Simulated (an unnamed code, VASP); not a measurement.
**FeO: VASP beside the unnamed code**

INCAR

```
SYSTEM = FeO
ALGO = Normal ; EDIFF = 1E-6
ENCUT = 600 ; GGA = PE
GGA_COMPAT = .False. ; ISIF = 2
ISMEAR = -1 ; ISPIN = 2
IVDW = 13 ; LASPH = .True.
LCHARG = .True. ; LELF = .True.
LMAXMIX = 4 ; LORBIT = 11
LREAL = .False. ; LVHAR = .True.
LWAVE = .False. ; MAGMOM = 3.5 0
NBANDS = 18 ; NELM = 200
PREC = Accurate ; SIGMA = 0.1
```

Contents of KPOINTS:

```
k-points
0
Gamma
  14 14 14
  0 0 0
```

File POSCAR:

```
FeO
1.0
    1.4808503775      0.8549693685      2.5195772800
   -1.4808503775      0.8549693685      2.5195772800
    0.0000000000     -1.7099387272      2.5195772800
Fe O
1 1
Direct
    0.0000000000      0.0000000000      0.0000000000
    0.5000000000      0.5000000000      0.5000000000
```

Input for the unnamed code:

```yaml
crystal:
  lattice:
    - [1.4808503775, 0.8549693684999999, 2.51957728]
    - [-1.4808503775, 0.8549693684999999, 2.51957728]
    - [0.0, -1.70993872725, 2.51957728]
  atoms:
    - { symbol: Fe, position: [0.0, 0.0, 0.0], spin: 3.5 }
    - { symbol: O, position: [0.5, 0.5, 0.5] }
basis:
  ecutwfc: 435.382179935808
kpoints:
  mp_grid:
    grid: [14, 14, 14]
hamiltonian:
  xc: pbe
  dispersion: d4
magnetization:
  spin_polarized: true
scf:
  occupations:
    method: fermi_dirac
    width: 0.1
```

Alike in both runs: task single point; functional PBE; dispersion D4; k mesh 14 × 14 × 14; occupations fermi-dirac, width 0.1 eV; collinear spin.

|  | VASP | unnamed code |
| --- | --- | --- |
| version | VASP 6.6.1 | unnamed code |
| potentials or method | VASP PAW PBE potentials, release 64 (Fe, O), cutoff 600 eV | plane waves, PAW |
| valence electrons in the cell | 14 | 22 |

```tsv
	VASP	unnamed code	unnamed code less VASP
net moment per atom (μB)	1.99	1.99	+0.002
size of the moment on the site where the two differ most (μB)	3.60	3.42	-0.181
```

Site moments also hang on the region over which each program counts them. VASP's potentials hold 14 valence electrons a cell and the unnamed code's 22, so a difference there can come from the potentials and not from the codes. The unnamed code's warnings: dispersion switch in reach.
